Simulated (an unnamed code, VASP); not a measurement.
## LiCl: VASP beside the unnamed code

```xyz
2
Lattice="0.0000 2.5560 2.5560 2.5560 0.0000 2.5560 2.5560 2.5560 0.0000" Properties=species:S:1:pos:R:3 pbc="T T T"
Li    0.0000    0.0000    0.0000
Cl    2.5560    2.5560    2.5560
```

Alike in both runs: task single point; functional PBE; k mesh 6 × 6 × 6; no spin polarisation.

```csv
,VASP,unnamed code
version,VASP 6.6.1,unnamed code
potentials or method,"VASP PAW PBE potentials, release 64 (Li_sv, Cl)",plane waves
plane-wave cutoff (eV),750,420
occupations,"methfessel-paxton of order 1, width 0.05 eV","cold, width 0.05 eV"
valence electrons in the cell,10,10
```

VASP gave:

* gap on the k mesh at the Fermi level (eV): 6.39
* pressure (GPa): 0.7

Problem. Estimate the unnamed code's values.

Solution. gap on the k mesh at the Fermi level (eV): 6.39; pressure (GPa): 0.8.

How long it took:

- unnamed code: 0.36 s of wall time on 4 threads of an Arm Neoverse N1, started by `dft run input.yaml --threads 4 --pin off --max-ram 3686MiB --backend cpu --events-out ev --progress --plain --runs-dir out`.

Each time is that of a single run on a host shared with other jobs, which can slow it. A time includes anything else that the run computed. The unnamed code was a development build.
